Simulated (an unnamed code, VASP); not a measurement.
**Two plane-wave programs on Au**

Contents of INCAR:

```
PREC = Accurate
ENCUT = 520
EDIFF = 1E-6
ISMEAR = 0
SIGMA = 0.1
LREAL = F
LASPH = T
NELM = 80
ALGO = Fast
ISIF = 2
LWAVE = F
LCHARG = F
GGA = PE
NBANDS = 18
```

The input KPOINTS:

```
regular mesh
0
Gamma
  14 14 8
```

Contents of POSCAR:

```
Au
1.0
    2.9056244073     -0.0274919849      0.0334949816
   -1.4766209610      2.5575660500     -0.0669769367
    0.0563640000     -0.0976000000      4.7874264000
Au
2
Direct
    0.2736074106      0.6368037054      0.7500000000
    0.7263925894      0.3631962946      0.2500000000
```

Input for the unnamed code:

```yaml
crystal:
  lattice:
    - [2.9056244073, -0.0274919849, 0.0334949816]
    - [-1.476620961, 2.55756605, -0.0669769367]
    - [0.056364, -0.0976, 4.7874264]
  atoms:
    - { symbol: Au, position: [0.2736074106, 0.6368037054, 0.75] }
    - { symbol: Au, position: [0.7263925894, 0.3631962946, 0.25] }
basis:
  ecutwfc: 420
kpoints:
  mp_grid: { grid: [14, 14, 8] }
hamiltonian:
  xc: pbe
scf:
  occupations: { method: gaussian, width: 0.1 }
output:
  forces: true
  stress: true
  eigenvalues: true
```

Alike in both runs: task single point; functional PBE; k mesh 14 × 14 × 8; occupations gaussian, width 0.1 eV; no spin polarisation.

|  | VASP | unnamed code |
| --- | --- | --- |
| version | VASP 6.6.1 | unnamed code |
| potentials or method | VASP PAW PBE potentials, release 64 (Au) | scalar-relativistic, plane waves, PAW |
| plane-wave cutoff (eV) | 520 | 420 |
| valence electrons in the cell | 22 | 38 |

The unnamed code gave:

* gap on the k mesh at the Fermi level (eV): none
* pressure (GPa): 4.1
* traceless stress, the component that is largest in VASP (GPa): 3.39
* rms of the force components (eV/Å): 0.209

Q: What did VASP give for the same quantities?

A: gap on the k mesh at the Fermi level (eV): none; pressure (GPa): 3.9; traceless stress, the component that is largest in VASP (GPa): 3.34; rms of the force components (eV/Å): 0.209.

Atom by atom the forces differ by 0.000 eV/Å (rms over components). A gap of «none» marks a metal or a gap that the smearing closes. VASP's potentials hold 22 valence electrons a cell and the unnamed code's 38, so a difference there can come from the potentials and not from the codes. The unnamed code's warnings: near symmetry operations not taken.

Neither program's run includes spin-orbit coupling.

Run times:

- unnamed code: 47 s of wall time on 1 thread (processor not recorded), started by `dft run input.yaml --threads 1 --pin off --max-ram 1331MiB --backend cpu --events-out ev --progress --plain --runs-dir out`.

Each time is that of a single run on a shared host, so it is rough. A time includes anything else that the run computed. The unnamed code was a development build.
